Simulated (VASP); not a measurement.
Here is a VASP 6.6.1 calculation.

Contents of INCAR:

```
SYSTEM = AlH5
PREC     = Accurate       ! precision mode
ENCUT    = 500            ! plane-wave cutoff, eV
EDIFF    = 1E-7           ! SCF threshold, eV
ISMEAR   = 0              ! smearing method
SIGMA    = 0.1            ! smearing width, eV
LREAL    = .False.        ! projectors in reciprocal space
LASPH    = .True.         ! aspherical terms in the spheres
NELM     = 120            ! most SCF steps
ALGO     = Normal         ! electronic algorithm
ISIF     = 3              ! what is computed and relaxed
LWAVE    = .False.        ! write WAVECAR
LCHARG   = .False.        ! write CHGCAR
GGA      = PE             ! functional
IBRION   = 2              ! ionic algorithm
NSW      = 100            ! ionic steps
EDIFFG   = -0.01          ! ionic threshold
GGA_COMPAT= .False.      
NELMIN   = 4
```

Contents of KPOINTS:

```
regular mesh
0
Gamma
  12 12 10
  0 0 0
```

POSCAR

```
AlH5
1.0
    3.1900224681      0.0000000000      0.0000000000
   -1.5950112340      2.7626404960      0.0000000000
    0.0000000000      0.0000000000      3.7174439579
Al H
1 5
Direct
    0.0000000000      0.0000000000      0.0000000000
    0.5000000000      0.0000000000      0.5000000000
    0.5000000000      0.5000000000      0.5000000000
    0.0000000000      0.5000000000      0.5000000000
    0.3333333333      0.6666666667      0.0000000000
    0.6666666667      0.3333333333      0.0000000000
```

Potentials or basis: VASP PAW PBE potentials, release 64 (Al, H).

Launch:

```console
$ cat potpaw_PBE.64/Al/POTCAR potpaw_PBE.64/H/POTCAR > POTCAR
$ mpirun -np 1 vasp_std > vasp.out
```

Question: Predict the relaxed cell.

Answer: a = 3.182 Å, b = 3.182 Å, c = 3.718 Å, α = 90.00°, β = 90.00°, γ = 120.00°.

Question: Predict the relaxed volume.

Answer: 5.43 Å³/atom.

Question: Predict the band gap on the k mesh.

Answer: Zero (bands 4 and 5 overlap by 7.93 eV).

Question: What does it give for the space group after relaxing (to 0.1 Å)?

Answer: P6/mmm (No. 191).

Step by step:
```tsv
step	energy change (eV)	largest force (eV/Å)	pressure (GPa)	volume (Å³)
1	0.0000	0.0000	-0.50	32.76
2	-0.0003	0.0000	-0.23	32.68
3	-0.0004	0.0000	0.03	32.61
```

The PBE cell relaxation behind this (6 atoms in its input) took 47 s of wall time on one MPI rank of Intel Xeon 8481C. The host was shared, so the time is rough.
